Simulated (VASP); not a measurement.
# SiO2 (P3_221) in VASP: relaxation of cell and atoms with PBEsol

Aim: the relaxation of cell and atoms of SiO2 with PBEsol.

Everything below comes from runs of VASP 6.6.1. Logs are shortened: lines on timing, memory, paths and dates and some standing lists are left out, and cuts for length are marked.

## (1) The cell of the first run

Symmetry: P3_221, No. 154, trigonal system. The conventional cell has a = 5.018 Å, b = 5.018 Å, c = 5.509 Å, α = 90.00°, β = 90.00°, γ = 120.00°. Within 2.2 Å of Si (site symmetry 2) lie 4 O at 1.63 Å. O (site symmetry 1) has 2 Si at 1.63 Å within 2.2 Å.

## (2) Relaxation of cell and atoms, PBEsol

INCAR reads:

```
SYSTEM = SiO2
ALGO     = Normal         ! electronic algorithm
EDIFF    = 1E-7           ! SCF threshold, eV
EDIFFG   = -0.005         ! ionic threshold
ENCUT    = 600            ! plane-wave cutoff, eV
GGA      = PS             ! functional
GGA_COMPAT= .FALSE.      
IBRION   = 2              ! ionic algorithm
ISIF     = 3              ! what is computed and relaxed
ISMEAR   = -1             ! smearing method
LASPH    = .TRUE.         ! aspherical terms in the spheres
LCHARG   = .FALSE.        ! write CHGCAR
LREAL    = .FALSE.        ! projectors in reciprocal space
LWAVE    = .FALSE.        ! write WAVECAR
NELM     = 120            ! most SCF steps
NELMIN   = 4            
NSW      = 80             ! ionic steps
PREC     = Accurate       ! precision mode
SIGMA    = 0.02           ! smearing width, eV
```

KPOINTS reads:

```
k-points
0
G
  6 6 4
  0 0 0
```

POSCAR reads:

```
SiO2
1.0
    5.0184321233      0.0000000000      0.0000000000
   -2.5092160616      4.3460897059      0.0000000000
    0.0000000000      0.0000000000      5.5094998402
Si O
3 6
Direct
    0.0000000000      0.4764209051      0.3333333333
    0.5235790949      0.5235790949      0.0000000000
    0.4764209051      0.0000000000      0.6666666667
    0.1583702674      0.7439649629      0.5389839870
    0.5855946955      0.8416297326      0.8723173203
    0.2560350371      0.4144053045      0.2056506537
    0.4144053045      0.2560350371      0.7943493463
    0.8416297326      0.5855946955      0.1276826797
    0.7439649629      0.1583702674      0.4610160130
```

Potentials or basis: VASP PAW PBE potentials, release 64 (Si, O).

On the command line:

```console
$ cat potpaw_PBE.64/Si/POTCAR potpaw_PBE.64/O/POTCAR > POTCAR
$ mpirun -np 1 vasp_std > vasp.out
```

OUTCAR:

```text
SYSTEM = SiO2
   EDIFF = 1E-7
   EDIFFG = -0.005
   ENCUT = 600
   GGA = PS
   IBRION = 2
   ISIF = 3
   ISMEAR = -1
   LASPH = .TRUE.
   LREAL = .FALSE.
   NELM = 120
   NELMIN = 4
   NSW = 80
   PREC = Accurate

 ion  position               nearest neighbor table
   1  0.000  0.476  0.333-   6 1.63   9 1.63   8 1.63   4 1.63   2 3.12   2 3.12   3 3.12   3 3.12

   2  0.524  0.524  0.000-   5 1.63   8 1.63   7 1.63   6 1.63   3 3.12   3 3.12   1 3.12   1 3.12

   3  0.476  0.000  0.667-   7 1.63   4 1.63   5 1.63   9 1.63   2 3.12   2 3.12   1 3.12   1 3.12

   4  0.158  0.744  0.539-   3 1.63   1 1.63
   5  0.586  0.842  0.872-   2 1.63   3 1.63
   6  0.256  0.414  0.206-   1 1.63   2 1.63
   7  0.414  0.256  0.794-   3 1.63   2 1.63
   8  0.842  0.586  0.128-   2 1.63   1 1.63
   9  0.744  0.158  0.461-   1 1.63   3 1.63

  LATTYP: Found a hexagonal cell.
 ALAT       =     5.0184321233
 C/A-ratio  =     1.0978528163

  Lattice vectors:

 A1 = (   5.0184321233,   0.0000000000,   0.0000000000)
 A2 = (  -2.5092160616,   4.3460897059,   0.0000000000)
 A3 = (   0.0000000000,   0.0000000000,   5.5094998402)

Analysis of symmetry for initial positions (statically):
=====================================================================
 Subroutine PRICEL returns:
 Original cell was already a primitive cell.

 Routine SETGRP: Setting up the symmetry group for a
 hexagonal supercell.

 Subroutine GETGRP returns: Found  6 space group operations
 (whereof  2 operations were pure point group operations)
 out of a pool of 24 trial point group operations.

The static configuration has the point symmetry C_2 .
 The point group associated with its full space group is D_3 .

Analysis of symmetry for dynamics (positions and initial velocities):
=====================================================================
 Subroutine PRICEL returns:
 Original cell was already a primitive cell.

 Routine SETGRP: Setting up the symmetry group for a
 hexagonal supercell.

 Subroutine GETGRP returns: Found  6 space group operations
 (whereof  2 operations were pure point group operations)
 out of a pool of 24 trial point group operations.

The dynamic configuration has the point symmetry C_2 .
 The point group associated with its full space group is D_3 .

 Subroutine INISYM returns: Found  6 space group operations
 (whereof  2 operations are pure point group operations),
 and found     1 'primitive' translations

----------------------------------------------------------------------------------------

                                     Primitive cell
[... 120 lines left out ...]
   EFERMI_NEDOS =   21; number of points for ismear=-14 and -15
   IALGO  =     38    algorithm
   IMIX   =      4    mixing-type and parameters
     AMIX     =   0.40;   BMIX     =  1.00
     AMIX_MAG =   1.60;   BMIX_MAG =  1.00
  volume/ion in A,a.u.               =      13.35        90.10
  Fermi-wavevector in a.u.,A,eV,Ry     =   1.205671  2.278388 19.778019  1.453643
  Thomas-Fermi vector in A             =   2.341361
   LORBIT       =      0    0 simple, 1 ext, 2 COOP (PROOUT), +10 PAW based schemes
   GGA     = PS    functional components
   LHFCALC =     F    Hartree Fock is set to
   AEXX    =    0.0000 exact exchange contribution
   IVDW    =     0    specifies the selected vdW correction
   LEPSILON=     F    determine dielectric tensor
   LRPA    =     F    only Hartree local field effects (RPA)
 conjugate gradient relaxation of ions
 non-spin polarized calculation
  energy-cutoff  :      600.00
  volume of cell :      120.17
 maximum number of plane-waves:      4044
   NGX = 21   NGY = 21   NGZ = 23

--------------------------------------- Ionic step        1  -------------------------------------------

 number of electron      47.9999994 magnetization

 Free energy of the ion-electron system (eV)
  ---------------------------------------------------
  ext. energy  EPLUGINS =         0.00000000
  ---------------------------------------------------
  free energy    TOTEN  =       -74.02083958 eV

  energy without entropy =      -74.02083958  energy(sigma->0) =      -74.02083958

------------------------ aborting loop because EDIFF is reached ----------------------------------------

  FORCE on cell =-STRESS in cart. coord.  units (eV):
  Direction    XX          YY          ZZ          XY          YZ          ZX
  --------------------------------------------------------------------------------------
  -------------------------------------------------------------------------------------
  Total       -1.7097100     -1.7097100     -1.7501071     -0.0000000     -0.0000000     -0.0000000
  in kB      -22.7957622    -22.7957622    -23.3343810     -0.0000000     -0.0000000     -0.0000000
  external PRESSURE =     -22.9753018 kB  Pullay stress =       0.0000000 kB
[... 110 lines left out ...]
  FREE ENERGIE OF THE ION-ELECTRON SYSTEM (eV)
  ---------------------------------------------------
  free  energy   TOTEN  =       -74.0315170783 eV

  energy  without entropy=      -74.0315170783  energy(sigma->0) =      -74.03151708

 E-fermi :   1.2118     XC(G=0):  -9.2634

 val. band max:        0.7570528032   @ k =   0.3333   0.3333   0.0000
 cond. band min:       6.4357772856   @ k =   0.0000   0.0000   0.0000
 fundamental gap:      5.6787244824
 Fermi energy:         1.2117975307

 k-point     1 :       0.0000    0.0000    0.0000
  band No.  band energies     occupation
      1     -18.4821      2.00000
      2     -16.9922      2.00000
      3     -16.9922      2.00000
      4     -16.3498      2.00000
      5     -16.3308      2.00000
      6     -16.3308      2.00000
[... 757 lines left out ...]
     28      10.5477      0.00000
     29      10.5519      0.00000

[... ionic steps 4 to 30 ...]

--------------------------------------- Ionic step       31  -------------------------------------------

 number of electron      48.0000003 magnetization

------------------------ aborting loop because EDIFF is reached ----------------------------------------
[... 81 lines left out ...]
--------------------------------------- Ionic step       33  -------------------------------------------

 number of electron      48.0000003 magnetization

 Free energy of the ion-electron system (eV)
  ---------------------------------------------------
  ext. energy  EPLUGINS =         0.00000000
  ---------------------------------------------------
  free energy    TOTEN  =       -74.04182563 eV

  energy without entropy =      -74.04182563  energy(sigma->0) =      -74.04182563

 E-fermi :   1.3588     XC(G=0):  -9.3512

 val. band max:        0.8717521349   @ k =   0.3333   0.3333   0.0000
 cond. band min:       6.5901107757   @ k =   0.0000   0.0000   0.0000
 fundamental gap:      5.7183586409
 Fermi energy:         1.3588329848

 k-point     1 :       0.0000    0.0000    0.0000
  band No.  band energies     occupation
      1     -18.3932      2.00000
      2     -16.8840      2.00000
      3     -16.8840      2.00000
      4     -16.2395      2.00000
      5     -16.2179      2.00000
      6     -16.2179      2.00000
[... 793 lines left out ...]
  FREE ENERGIE OF THE ION-ELECTRON SYSTEM (eV)
  ---------------------------------------------------
  free  energy   TOTEN  =       -74.0418256347 eV

  energy  without entropy=      -74.0418256347  energy(sigma->0) =      -74.04182563

 reached required accuracy - stopping structural energy minimisation
```

It took 35 min on 1 thread of Oxide Virtual Turin-like, shared host; peak memory 0.27 GiB.

What came out:

```yaml
Free_energy: -74.0418 eV
Relaxed_volume: 12.80 Å³/atom
Relaxed_cell: a = 4.944 Å, b = 4.944 Å, c = 5.444 Å, α = 90.00°, β = 90.00°, γ = 120.00°
Space_group_after_relaxing_to_0.1_Å: P3_221 (No. 154)
Energy_gained_by_relaxing: 2.3 meV/atom
Ionic_steps: 33
Pressure_after_relaxing: 0.0 GPa
Band_gap_on_the_k_mesh: 5.72 eV (least direct gap 6.03 eV)
```

Forces in eV/Å, atoms in the order of the input:
```
Si   0.001 -0.002  0.000
Si   0.001  0.002  0.000
Si  -0.003  0.000  0.000
O   -0.001  0.001 -0.001
O    0.001  0.000 -0.001
O    0.000 -0.001 -0.001
O   -0.001 -0.001  0.001
O    0.000  0.001  0.001
O    0.001  0.000  0.001
```

Step by step:
```csv
step,energy change (eV),largest force (eV/Å),pressure (GPa),volume (Å³)
1,0.0000,0.0921,-2.30,120.17
2,0.0099,0.2291,3.24,116.87
3,-0.0107,0.0405,-0.06,118.77
4,-0.0107,0.0431,-0.01,118.74
5,-0.0111,0.0371,0.00,118.65
6,-0.0120,0.0480,0.03,118.36
7,-0.0117,0.1077,0.09,117.79
8,-0.0122,0.0735,0.06,118.11
9,-0.0124,0.0500,0.05,118.08
10,-0.0126,0.0521,0.02,118.01
11,-0.0126,0.0591,0.01,117.99
12,-0.0128,0.0583,0.01,117.97
13,-0.0133,0.0561,-0.03,117.90
14,-0.0143,0.0522,-0.09,117.76
15,-0.0161,0.0452,-0.24,117.48
16,-0.0183,0.0410,-0.57,116.92
17,-0.0160,0.0786,-1.40,115.81
18,-0.0187,0.0444,-0.74,116.66
19,-0.0191,0.0380,-0.63,116.52
20,-0.0200,0.0249,-0.32,116.12
21,-0.0202,0.0497,0.32,115.31
22,-0.0204,0.0338,0.06,115.64
23,-0.0205,0.0242,0.06,115.61
24,-0.0206,0.0309,0.06,115.54
25,-0.0206,0.0693,0.06,115.40
26,-0.0206,0.0500,0.06,115.47
27,-0.0207,0.0433,0.05,115.45
28,-0.0209,0.0232,0.00,115.39
29,-0.0209,0.0171,-0.08,115.27
30,-0.0210,0.0059,-0.06,115.31
31,-0.0210,0.0058,-0.03,115.28
32,-0.0210,0.0056,0.04,115.23
33,-0.0210,0.0027,0.03,115.23
```

Final structure:
```
Si O
1.0
     4.94379    0.00000    0.00000
    -2.47190    4.28145    0.00000
     0.00000    0.00000    5.44391
Si O
3 6
Direct
  0.00000 0.46949 0.33333
  0.53051 0.53051 0.00000
  0.46949 0.00000 0.66667
  0.14418 0.73164 0.54866
  0.58746 0.85582 0.88200
  0.26836 0.41254 0.21533
  0.41254 0.26836 0.78467
  0.85582 0.58746 0.11800
  0.73164 0.14418 0.45134
```

Levels at points of the mesh, in eV from the valence-band top:
| k point | band 22 | band 23 | band 24 | band 25 | band 26 | band 27 |
| --- | --- | --- | --- | --- | --- | --- |
| (0.00, 0.00, 0.00) | -0.70 | -0.31 | -0.31 | 5.72 | 9.04 | 9.04 |
| (0.50, 0.00, 0.00) | -0.76 | -0.27 | -0.04 | 7.95 | 8.72 | 9.39 |
| (0.00, 0.00, 0.50) | -0.22 | -0.22 | -0.09 | 7.67 | 7.67 | 8.80 |
| (0.50, 0.00, 0.50) | -0.84 | -0.59 | -0.18 | 8.54 | 9.06 | 9.40 |

Caveat: the PAW data sets were made with another functional, which shifts forces and pressure a little.
